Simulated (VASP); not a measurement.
# SnHgSe4 (P1) in VASP: further runs

SnHgSe4 is run at these levels: PBE; tasks: single point.

Program: VASP 6.6.1. These are calculated values, not measurements. Logs are shortened: lines on timing, memory, paths and dates and some standing lists are left out, and cuts for length are marked.

### 1 The cell of the first run

The typed cell holds 6 atoms: a = 5.887 Å, b = 5.828 Å, c = 7.006 Å, α = 67.43°, β = 67.36°, γ = 92.95°.

### 2 Single point, PBE

The input, INCAR:

```
PREC = Accurate ; ENCUT = 400
EDIFF = 1E-6 ; ISMEAR = 0
SIGMA = 0.1 ; LREAL = F
LASPH = T ; NELM = 120
ALGO = Normal ; ISIF = 2
LWAVE = F ; LCHARG = F
GGA = PE ; NBANDS = 34
GGA_COMPAT = F
```

The input, KPOINTS:

```
regular mesh
0
Gamma
  3 3 3
```

The input, POSCAR:

```
SnHgSe4
1.0
   -0.1511680000      5.8852000000      0.0491240000
    5.8262520000     -0.1511680000      0.0374040000
    2.8001280000      2.8178790000     -5.7713300000
Hg Se Sn
1 4 1
Direct
    0.4949530723      0.5073966332      0.0046699354
    0.8761037869      0.2886662277      0.8016685918
    0.6630205057      0.6450173199      0.2582764193
    0.3525105533      0.9062126713      0.8039728637
    0.0866994901      0.1066492424      0.2349888386
    0.7265986542      0.2502628697      0.5066428821
```

Potentials or basis: VASP PAW PBE potentials, release 64 (Hg, Se, Sn_d).

Started as:

```bash
$ cat potpaw_PBE.64/Hg/POTCAR potpaw_PBE.64/Se/POTCAR potpaw_PBE.64/Sn_d/POTCAR > POTCAR
$ mpirun -np 1 vasp_std > vasp.out
```

OUTCAR:

```text
PREC = Accurate
   ENCUT = 400
   EDIFF = 1E-6
   ISMEAR = 0
   LREAL = F
   LASPH = T
   NELM = 120
   ISIF = 2
   GGA = PE

 ion  position               nearest neighbor table
   1  0.495  0.507  0.005-   4 2.59   3 2.67   5 2.72   2 2.81
   2  0.876  0.289  0.802-   6 2.61   1 2.81
   3  0.663  0.645  0.258-   6 2.45   1 2.67
   4  0.353  0.906  0.804-   6 2.45   1 2.59
   5  0.087  0.107  0.235-   6 2.67   1 2.72
   6  0.727  0.250  0.507-   3 2.45   4 2.45   2 2.61   5 2.67

  LATTYP: Found a triclinic cell.
 ALAT       =     5.8873460890
 B/A-ratio  =     1.4429491964
 C/A-ratio  =     1.1900750065
 COS(alpha) =     0.0034370427
 COS(beta)  =     0.3849057999
 COS(gamma) =     0.7283864932

  Lattice vectors:

 A1 = (   0.1511680000,  -5.8852000000,  -0.0491240000)
 A2 = (   5.9774200000,  -6.0363680000,  -0.0117200000)
 A3 = (  -2.8001280000,  -2.8178790000,   5.7713300000)

Analysis of symmetry for initial positions (statically):
=====================================================================
 Subroutine PRICEL returns:
 Original cell was already a primitive cell.

 Routine SETGRP: Setting up the symmetry group for a
 triclinic supercell.

 Subroutine GETGRP returns: Found  1 space group operations
 (whereof  1 operations were pure point group operations)
 out of a pool of  2 trial point group operations.

The static configuration has the point symmetry C_1 .

Analysis of symmetry for dynamics (positions and initial velocities):
=====================================================================
 Subroutine PRICEL returns:
 Original cell was already a primitive cell.

 Routine SETGRP: Setting up the symmetry group for a
 triclinic supercell.

 Subroutine GETGRP returns: Found  1 space group operations
 (whereof  1 operations were pure point group operations)
 out of a pool of  2 trial point group operations.

The dynamic configuration has the point symmetry C_1 .

 Subroutine INISYM returns: Found  1 space group operations
 (whereof  1 operations are pure point group operations),
 and found     1 'primitive' translations

----------------------------------------------------------------------------------------

                                     Primitive cell

  volume of cell :     199.2189

  direct lattice vectors                    reciprocal lattice vectors
    -0.151168000  5.885200000  0.049124000     0.003850239  0.169311041  0.084534967
     5.826252000 -0.151168000  0.037404000     0.171187860  0.003688841  0.084857845
     2.800128000  2.817879000 -5.771330000     0.001142241  0.001465037 -0.172000783

  length of vectors
     5.887346089  5.828332797  7.006383435     0.189280779  0.191101400  0.172010815

  position of ions in fractional coordinates (direct lattice)
     0.494953072  0.507396633  0.004669935
     0.876103787  0.288666228  0.801668592
     0.663020506  0.645017320  0.258276419
     0.352510553  0.906212671  0.803972864
     0.086699490  0.106649242  0.234988839
     0.726598654  0.250262870  0.506642882

  ion indices of the primitive-cell ions
   primitive index   ion index
                 1           1
                 2           2
                 3           3
                 4           4
                 5           5
                 6           6

----------------------------------------------------------------------------------------

 KPOINTS: regular mesh

Automatic generation of k-mesh.
 Grid dimensions read from file:
 generate k-points for:    3    3    3

 Generating k-lattice:

  Cartesian coordinates                     Fractional coordinates (reciprocal lattice)
     0.001283413  0.056437014  0.028178322     0.333333333  0.000000000 -0.000000000
     0.057062620  0.001229614  0.028285948    -0.000000000  0.333333333  0.000000000
     0.000380747  0.000488346 -0.057333594     0.000000000  0.000000000  0.333333333

  Length of vectors
     0.063093593  0.063700467  0.057336938

  Shift w.r.t. Gamma in fractional coordinates (k-lattice)
     0.000000000  0.000000000  0.000000000

 Subroutine IBZKPT returns following result:
 ===========================================

 Found     14 irreducible k-points:

 Following reciprocal coordinates:
            Coordinates               Weight
  0.000000  0.000000  0.000000      1.000000
  0.333333 -0.000000  0.000000      2.000000
  0.000000  0.333333 -0.000000      2.000000
  0.333333  0.333333  0.000000      2.000000
 -0.333333  0.333333 -0.000000      2.000000
  0.000000  0.000000  0.333333      2.000000
  0.333333  0.000000  0.333333      2.000000
 -0.333333  0.000000  0.333333      2.000000
 -0.000000  0.333333  0.333333      2.000000
  0.333333  0.333333  0.333333      2.000000
 -0.333333  0.333333  0.333333      2.000000
 -0.000000 -0.333333  0.333333      2.000000
  0.333333 -0.333333  0.333333      2.000000
 -0.333333 -0.333333  0.333333      2.000000
   k-points           NKPTS =     14   k-points in BZ     NKDIM =     14   number of bands    NBANDS=     34
   number of dos      NEDOS =    301   number of ions     NIONS =      6
   total plane-waves  NPLWV =  76800
   dimension x,y,z NGX =    40 NGY =   40 NGZ =   48
   dimension x,y,z NGXF=    80 NGYF=   80 NGZF=   96
   ions per type =               1   4   1
   NGX,Y,Z   is equivalent  to a cutoff of  11.30, 11.41, 11.39 a.u.
   NGXF,Y,Z  is equivalent  to a cutoff of  22.59, 22.82, 22.78 a.u.
 SYSTEM =  unknown system
   PREC   = accura    normal or accurate (medium, high low for compatibility)
   ISTART =      0    job   : 0-new  1-cont  2-samecut
   ICHARG =      2    charge: 1-file 2-atom 10-const
   ISPIN  =      1    spin polarized calculation?
   LNONCOLLINEAR =      F non collinear calculations
   LSORBIT =      F    spin-orbit coupling
   LASPH  =      T    aspherical Exc in radial PAW
   ENCUT  =  400.0 eV  29.40 Ry    5.42 a.u.   9.60  9.50 11.43*2*pi/ulx,y,z
   NELM   =    120;   NELMIN=  2; NELMDL= -5     # of ELM steps
   EDIFF  = 0.1E-05   stopping-criterion for ELM
   LREAL  =      F    real-space projection
   EDIFFG = 0.1E-04   stopping-criterion for IOM
   NSW    =      0    number of steps for IOM
   IBRION =     -1    ionic relax: 0-MD 1-quasi-New 2-CG
   NFREE  =      0    steps in history (QN), initial steepest desc. (CG)
   ISIF   =      2    stress and relaxation
   ISYM   =      2    0-nonsym 1-usesym 2-fastsym
   POTIM  = 0.5000    time-step for ionic-motion
   TEBEG  =    0.0;   TEEND  =   0.0 temperature during run
   PSTRESS=    0.0 pullay stress
   NELECT =      50.0000    total number of electrons
   NUPDOWN=      -1.0000    fix difference up-down
   EMIN   =  10.00;   EMAX   =-10.00  energy-range for DOS
   EFERMI =   0.00;   METHOD = LEGACY
   ISMEAR =     0;   SIGMA  =   0.10  broadening in eV -4-tet -1-fermi 0-gaus
   EFERMI_NEDOS =   21; number of points for ismear=-14 and -15
   IALGO  =     38    algorithm
   IMIX   =      4    mixing-type and parameters
     AMIX     =   0.40;   BMIX     =  1.00
     AMIX_MAG =   1.60;   BMIX_MAG =  1.00
  volume/ion in A,a.u.               =      33.20       224.07
  Fermi-wavevector in a.u.,A,eV,Ry     =   1.032654  1.951432 14.508891  1.066373
  Thomas-Fermi vector in A             =   2.166862
   LORBIT       =      0    0 simple, 1 ext, 2 COOP (PROOUT), +10 PAW based schemes
   GGA     = PE    functional components
   LHFCALC =     F    Hartree Fock is set to
   AEXX    =    0.0000 exact exchange contribution
   IVDW    =     0    specifies the selected vdW correction
   LEPSILON=     F    determine dielectric tensor
   LRPA    =     F    only Hartree local field effects (RPA)
 non-spin polarized calculation
 Gauss-broadening in eV      SIGMA  =   0.10
  energy-cutoff  :      400.00
  volume of cell :      199.22
 maximum number of plane-waves:      3633
 NGX is ok and might be reduce to    40
   NGX = 19   NGY = 19   NGZ = 23

 number of electron      49.9999992 magnetization

 Free energy of the ion-electron system (eV)
  ---------------------------------------------------
  ext. energy  EPLUGINS =         0.00000000
  ---------------------------------------------------
  free energy    TOTEN  =       -17.34556561 eV

  energy without entropy =      -17.29946817  energy(sigma->0) =      -17.32251689

 E-fermi :   0.9905     XC(G=0):  -8.2427

 val. band max:        0.9892902996   @ k =  -0.3333   0.3333   0.3333
 cond. band min:       1.0030433932   @ k =   0.3333   0.0000   0.3333
 fundamental gap:      0.0137530936
 Fermi energy:         0.9905049012

 k-point     1 :       0.0000    0.0000    0.0000
  band No.  band energies     occupation
      1     -20.1941      2.00000
      2     -20.1786      2.00000
      3     -20.1464      2.00000
      4     -20.1110      2.00000
      5     -20.0840      2.00000
      6     -11.9526      2.00000
[... 26 lines left out ...]
     33       7.4910      0.00000
     34       7.5882      0.00000

 k-point     2 :       0.3333   -0.0000    0.0000
  band No.  band energies     occupation
      1     -20.1942      2.00000
      2     -20.1786      2.00000
      3     -20.1465      2.00000
      4     -20.1109      2.00000
      5     -20.0840      2.00000
      6     -11.7596      2.00000
[... 26 lines left out ...]
     33       7.5879      0.00000
     34       7.9707      0.00000

 k-point     3 :       0.0000    0.3333   -0.0000
  band No.  band energies     occupation
      1     -20.1941      2.00000
      2     -20.1787      2.00000
      3     -20.1465      2.00000
      4     -20.1109      2.00000
      5     -20.0840      2.00000
      6     -11.7359      2.00000
[... 26 lines left out ...]
     33       7.6827      0.00000
     34       7.9216      0.00000
[... 334 lines left out ...]
 k-point    13 :       0.3333   -0.3333    0.3333
  band No.  band energies     occupation
      1     -20.1942      2.00000
      2     -20.1787      2.00000
      3     -20.1466      2.00000
      4     -20.1107      2.00000
      5     -20.0839      2.00000
      6     -11.5858      2.00000
[... 26 lines left out ...]
     33       7.6654      0.00000
     34       7.9184      0.00000

 k-point    14 :      -0.3333   -0.3333    0.3333
  band No.  band energies     occupation
      1     -20.1942      2.00000
      2     -20.1787      2.00000
      3     -20.1466      2.00000
      4     -20.1107      2.00000
      5     -20.0839      2.00000
      6     -11.6025      2.00000
[... 26 lines left out ...]
     33       7.7788      0.00000
     34       7.9033      0.00000

------------------------ aborting loop because EDIFF is reached ----------------------------------------

  FORCE on cell =-STRESS in cart. coord.  units (eV):
  Direction    XX          YY          ZZ          XY          YZ          ZX
  --------------------------------------------------------------------------------------
  -------------------------------------------------------------------------------------
  Total        0.6711238      0.5050877      0.1091694      0.2839475     -0.5973496      2.7132678
  in kB        5.3973764      4.0620650      0.8779728      2.2835897     -4.8040627     21.8209024
  external PRESSURE =       3.4458047 kB  Pullay stress =       0.0000000 kB

 VOLUME and BASIS-vectors are now :
 -----------------------------------------------------------------------------
  energy-cutoff  :      400.00
  volume of cell :      199.22
      direct lattice vectors                 reciprocal lattice vectors
    -0.151168000  5.885200000  0.049124000     0.003850239  0.169311041  0.084534967
     5.826252000 -0.151168000  0.037404000     0.171187860  0.003688841  0.084857845
     2.800128000  2.817879000 -5.771330000     0.001142241  0.001465037 -0.172000783

 POSITION                                       TOTAL-FORCE (eV/Angst)
 -----------------------------------------------------------------------------------
      2.89448      2.84935      0.01634        -0.627621      0.321086      0.046058
      3.79418      7.37141     -4.57286         0.375877     -0.220070     -0.123393
      4.38101      4.53229     -1.43390         1.014414     -0.477186      0.504000
      7.47776      4.20310     -4.58878        -0.360119     -1.137141     -0.590733
      1.26626      1.15629     -1.34795         0.057926     -0.108162     -0.204804
      2.76692      5.66601     -2.87895        -0.460477      1.621473      0.368872
 -----------------------------------------------------------------------------------
    total drift:                                0.000271      0.000320     -0.000179

  FREE ENERGIE OF THE ION-ELECTRON SYSTEM (eV)
  ---------------------------------------------------
  free  energy   TOTEN  =       -17.3455656084 eV

  energy  without entropy=      -17.2994681740  energy(sigma->0) =      -17.32251689
```

Run time: 74 s. Hardware: 1 thread of Intel Xeon (Emerald Rapids), shared host; peak memory 0.29 GiB.

What came out:

```
Free energy            : -17.3456 eV
Pressure               : 0.3 GPa
Largest force          : 1.725 eV/Å
Band gap on the k mesh : zero (bands 25 and 26 overlap by 0.15 eV)
```

Forces in eV/Å, atoms in the order of the input:
```
Hg  -0.628  0.321  0.046
Se   0.376 -0.220 -0.123
Se   1.014 -0.477  0.504
Se  -0.360 -1.137 -0.591
Se   0.058 -0.108 -0.205
Sn  -0.460  1.621  0.369
```

Stress tensor (GPa, compression positive):
```
 0.54  0.23  2.18
 0.23  0.41 -0.48
 2.18 -0.48  0.09
```

Levels at points of the mesh, in eV from the Fermi level:
| k point | band 23 | band 24 | band 25 | band 26 | band 27 | band 28 |
| --- | --- | --- | --- | --- | --- | --- |
| (0.00, 0.00, 0.00) | -0.65 | 0.12 | 0.13 | 0.46 | 1.33 | 2.77 |

Caveat: the k points lie up to 0.40 Å⁻¹ apart; semilocal functionals underestimate gaps, and a narrow one can read as zero; spin-orbit coupling is left out, which moves the levels of the heavy elements; forces of over 1 eV/Å act on the atoms, so gaps and moduli don't describe the material at rest.

### 3 Single point, PBE

The input, INCAR:

```
SYSTEM = SnHgSe4
PREC = Accurate ; ENCUT = 400
EDIFF = 1E-6 ; ISMEAR = 0
SIGMA = 0.1 ; LREAL = .False.
LASPH = .True. ; NELM = 120
ALGO = Normal ; ISIF = 2
LWAVE = .False. ; LCHARG = .False.
GGA = PE ; NBANDS = 34
GGA_COMPAT = .False.
```

The input, KPOINTS:

```
regular mesh
0
Gamma
  3 3 3
  0 0 0
```

The input, POSCAR:

```
SnHgSe4
1.0
   -0.1511680000      5.8852000000      0.0491240000
    5.8262520000     -0.1511680000      0.0374040000
    2.8001280000      2.8178790000     -5.7713300000
Hg Se Sn
1 4 1
Direct
    0.4945248179      0.5074799845      0.0059840311
    0.8765968046      0.2871286858      0.8030448272
    0.6665215328      0.6409079678      0.2587940259
    0.3567424935      0.9106705717      0.7988573414
    0.0854915269      0.1101685175      0.2332929202
    0.7226537044      0.2485722550      0.5076937616
```

Potentials or basis: VASP PAW PBE potentials, release 64 (Hg, Se, Sn_d).

Started as:

```bash
$ cat potpaw_PBE.64/Hg/POTCAR potpaw_PBE.64/Se/POTCAR potpaw_PBE.64/Sn_d/POTCAR > POTCAR
$ mpirun -np 1 vasp_std > vasp.out
```

Wall time 2.1 min (1 thread of Intel Xeon 8481C, shared host); peak memory 0.29 GiB.

The run converged. Its results:

- Free energy: -17.2196 eV
- Pressure: 0.9 GPa
- Largest force: 2.225 eV/Å
- Band gap on the k mesh: zero (bands 25 and 26 overlap by 0.13 eV)

Forces in eV/Å, atoms in the order of the input:
```
Hg  -0.601  0.292  0.059
Se   0.366 -0.268 -0.083
Se   1.271 -0.633  0.718
Se  -0.695 -1.415 -1.053
Se   0.042 -0.102 -0.176
Sn  -0.382  2.126  0.535
```

Stress tensor (GPa, compression positive):
```
 1.15  0.36  2.80
 0.36  0.70 -0.03
 2.80 -0.03  0.85
```

Levels at points of the mesh, in eV from the Fermi level:
```
           k point  band 22  band 23  band 24  band 25  band 26  band 27  band 28  band 29
(0.00, 0.00, 0.00)    -0.85    -0.62     0.10     0.13     0.46     1.35     2.85     3.93
```

Caveat: the k points lie up to 0.40 Å⁻¹ apart; semilocal functionals underestimate gaps, and a narrow one can read as zero; spin-orbit coupling is left out, which moves the levels of the heavy elements; forces of over 1 eV/Å act on the atoms, so gaps and moduli don't describe the material at rest.
